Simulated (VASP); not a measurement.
# SnO2 (I4_1/amd) in VASP: a series of runs, part 2 of 2

VASP 6.6.1. Earlier steps stand in the parts before.

## Step 5: Single point, LDA

This run uses another cell than the first one, of 13.60 Å³/atom.

The input, INCAR:

```
SYSTEM = SnO2
ALGO = Normal ; EDIFF = 1E-7
ENCUT = 520 ; ISIF = 2
ISMEAR = 0 ; LASPH = .TRUE.
LCHARG = .TRUE. ; LELF = .TRUE.
LREAL = .FALSE. ; LVHAR = .TRUE.
LWAVE = .FALSE. ; NBANDS = 35
NELM = 80 ; PREC = Accurate
SIGMA = 0.01
```

The input, KPOINTS:

```
k-points
0
G
  10 10 10
  0 0 0
```

The input, POSCAR:

```
SnO2
1.0
   -1.9996376971      1.9996376971      5.1012502017
    1.9996376971     -1.9996376971      5.1012502017
    1.9996376971      1.9996376971     -5.1012502017
Sn O
2 4
Direct
    0.7500000000      0.2500000000      0.5000000000
    0.0000000000      0.0000000000      0.0000000000
    0.7963396031      0.7963396031      0.0000000000
    0.9536603969      0.4536603969      0.5000000000
    0.2036603969      0.2036603969      0.0000000000
    0.5463396031      0.0463396031      0.5000000000
```

Potentials or basis: VASP PAW LDA potentials, release 64 (Sn_d, O).

Command:

```sh
$ cat potpaw_LDA.64/Sn_d/POTCAR potpaw_LDA.64/O/POTCAR > POTCAR
$ mpirun -np 1 vasp_std > vasp.out
```

OUTCAR:

```text
SYSTEM = SnO2
   EDIFF = 1E-7
   ENCUT = 520
   ISIF = 2
   ISMEAR = 0
   LASPH = .TRUE.
   LREAL = .FALSE.
   NELM = 80
   PREC = Accurate

 ion  position               nearest neighbor table
   1  0.750  0.250  0.500-   3 2.05   5 2.05   3 2.05   5 2.05   4 2.08   6 2.08   2 3.24   2 3.24
                             2 3.24   2 3.24
   2  0.000  0.000  0.000-   6 2.05   4 2.05   6 2.05   4 2.05   3 2.08   5 2.08   1 3.24   1 3.24
                             1 3.24   1 3.24
   3  0.796  0.796  0.000-   1 2.05   1 2.05   2 2.08
   4  0.954  0.454  0.500-   2 2.05   2 2.05   1 2.08
   5  0.204  0.204  0.000-   1 2.05   1 2.05   2 2.08
   6  0.546  0.046  0.500-   2 2.05   2 2.05   1 2.08

  LATTYP: Found a body centered tetragonal cell.
 ALAT       =     3.9992753942
 C/A-ratio  =     2.5510872340

  Lattice vectors:

 A1 = (  -1.9996376971,   1.9996376971,   5.1012502017)
 A2 = (   1.9996376971,  -1.9996376971,   5.1012502017)
 A3 = (   1.9996376971,   1.9996376971,  -5.1012502017)

Analysis of symmetry for initial positions (statically):
=====================================================================
[... 187 lines left out ...]
 fundamental gap:      1.5818824486
 Fermi energy:         3.9121101715

 k-point     1 :       0.0000    0.0000    0.0000
  band No.  band energies     occupation
      1     -16.5101      2.00000
      2     -16.4819      2.00000
      3     -16.3479      2.00000
      4     -15.8040      2.00000
      5     -15.6961      2.00000
      6     -15.6961      2.00000
[... 901 lines left out ...]
     34      14.8845      0.00000
     35      16.2258      0.00000

 [... further k-points ...]

------------------------ aborting loop because EDIFF is reached ----------------------------------------

  FORCE on cell =-STRESS in cart. coord.  units (eV):
  Direction    XX          YY          ZZ          XY          YZ          ZX
  --------------------------------------------------------------------------------------
  -------------------------------------------------------------------------------------
  Total       -1.0942071     -1.0942071     -1.1743824      0.0000000      0.0000000      0.0000000
  in kB      -21.4867570    -21.4867570    -23.0611454      0.0000000      0.0000000      0.0000000
  external PRESSURE =     -22.0115531 kB  Pullay stress =       0.0000000 kB

 VOLUME and BASIS-vectors are now :
 -----------------------------------------------------------------------------
  energy-cutoff  :      520.00
  volume of cell :       81.59
      direct lattice vectors                 reciprocal lattice vectors
    -1.999637697  1.999637697  5.101250202     0.000000000  0.250045296  0.098015188
     1.999637697 -1.999637697  5.101250202     0.250045296  0.000000000  0.098015188
     1.999637697  1.999637697 -5.101250202     0.250045296  0.250045296  0.000000000

 POSITION                                       TOTAL-FORCE (eV/Angst)
 -----------------------------------------------------------------------------------
     -0.00000      1.99964      2.55063        -0.000000     -0.000000      0.000000
      0.00000      0.00000      0.00000        -0.000000     -0.000000      0.000000
      0.00000      0.00000      8.12466        -0.000000     -0.000000      0.109726
      0.00000      1.99964      4.62847         0.000000      0.000000     -0.109726
      0.00000      0.00000      2.07785        -0.000000     -0.000000     -0.109726
      0.00000      1.99964      0.47278         0.000000      0.000000      0.109726
 -----------------------------------------------------------------------------------
    total drift:                               -0.000000     -0.000000      0.000000

  FREE ENERGIE OF THE ION-ELECTRON SYSTEM (eV)
  ---------------------------------------------------
  free  energy   TOTEN  =       -41.7304414297 eV

  energy  without entropy=      -41.7304414297  energy(sigma->0) =      -41.73044143
```

OSZICAR:

```text
N       E                     dE             d eps       ncg     rms          rms(c)
DAV:   1     0.640800351405E+03    0.64080E+03   -0.25581E+04  7818   0.224E+03
DAV:   2     0.572970393901E+02   -0.58350E+03   -0.54948E+03  7756   0.609E+02
DAV:   3    -0.425127900192E+02   -0.99810E+02   -0.98157E+02  7794   0.210E+02
DAV:   4    -0.479088470249E+02   -0.53961E+01   -0.53555E+01  8906   0.537E+01
DAV:   5    -0.480556883437E+02   -0.14684E+00   -0.14666E+00  8809   0.931E+00    0.158E+01
DAV:   6    -0.417803765363E+02    0.62753E+01   -0.18151E+01 11611   0.674E+01    0.629E+00
DAV:   7    -0.418261666315E+02   -0.45790E-01   -0.22137E+00  7899   0.822E+00    0.323E+00
DAV:   8    -0.417476927253E+02    0.78474E-01   -0.27058E-01 11028   0.468E+00    0.777E-01
DAV:   9    -0.417302247397E+02    0.17468E-01   -0.48615E-02 11547   0.346E+00    0.144E-01
DAV:  10    -0.417304597971E+02   -0.23506E-03   -0.46312E-03 10429   0.685E-01    0.639E-02
DAV:  11    -0.417304377490E+02    0.22048E-04   -0.40784E-04 11523   0.264E-01    0.203E-02
DAV:  12    -0.417304465251E+02   -0.87762E-05   -0.56953E-05  8045   0.456E-02    0.187E-02
DAV:  13    -0.417304412664E+02    0.52588E-05   -0.22066E-05 10298   0.629E-02    0.218E-03
DAV:  14    -0.417304414254E+02   -0.15909E-06   -0.24366E-06 10371   0.139E-02    0.194E-03
DAV:  15    -0.417304414297E+02   -0.42619E-08   -0.66317E-08  4970   0.226E-03
   1 F= -.41730441E+02 E0= -.41730441E+02  d E =-.472640E-63
```

It took 7.1 min on 1 thread of Intel Xeon Platinum 8488C (Sapphire Rapids), shared host; peak memory 0.4 GiB.

Results:

- Free energy: -41.7304 eV
- Pressure: -2.2 GPa
- Largest force: 0.110 eV/Å
- Band gap on the k mesh: 1.58 eV (least direct gap 1.98 eV)

Forces in eV/Å, atoms in the order of the input:
```
Sn   0.000  0.000  0.000
Sn   0.000  0.000  0.000
O    0.000  0.000  0.110
O    0.000  0.000 -0.110
O    0.000  0.000 -0.110
O    0.000  0.000  0.110
```

Caveat: spin-orbit coupling is left out, which moves the levels of the heavy elements.

## Step 6: Summary

| level | potentials or basis | cell | k mesh | smearing | gap on the mesh (eV) | pressure (GPa) | largest force (eV/Å) |
| --- | --- | --- | --- | --- | --- | --- | --- |
| LDA | VASP PAW LDA potentials, release 64 (Sn_d, O) | a = 5.813 Å, angles 140.0, 140.0, 57.8°, 6 atoms, atomic positions A | 8 × 8 × 8 | fermi-dirac 0.02 eV | 1.76 | 1.0 | 0.04 |
| PBEsol | VASP PAW PBE potentials, release 64 (Sn_d, O) | a = 5.857 Å, angles 139.9, 139.9, 57.9°, 6 atoms, atomic positions B | 8 × 8 × 8 | fermi-dirac 0.02 eV | 1.53 | 0.6 | 0.03 |
| PBE | VASP PAW PBE potentials, release 64 (Sn_d, O) | a = 5.833 Å, angles 139.9, 139.9, 58.0°, 6 atoms, atomic positions C | 10 × 10 × 10 | fermi-dirac 0.02 eV | 1.70 | 7.4 | 0.12 |
| LDA | VASP PAW LDA potentials, release 64 (Sn_d, O) | a = 5.833 Å, angles 139.9, 139.9, 58.0°, 6 atoms, atomic positions C | 10 × 10 × 10 | gaussian 0.01 eV | 1.58 | -2.2 | 0.11 |

Alike in all rows: task single point; no spin polarisation; cutoff (eV) 520.

Caveats: spin-orbit coupling is left out, which moves the levels of the heavy elements; the PAW data sets were made with another functional, which shifts forces and pressure a little (at least some runs); the cell stands under pressure (at least some runs).

Total energies depend on the potentials used, so only differences within one code and one set of settings carry meaning.
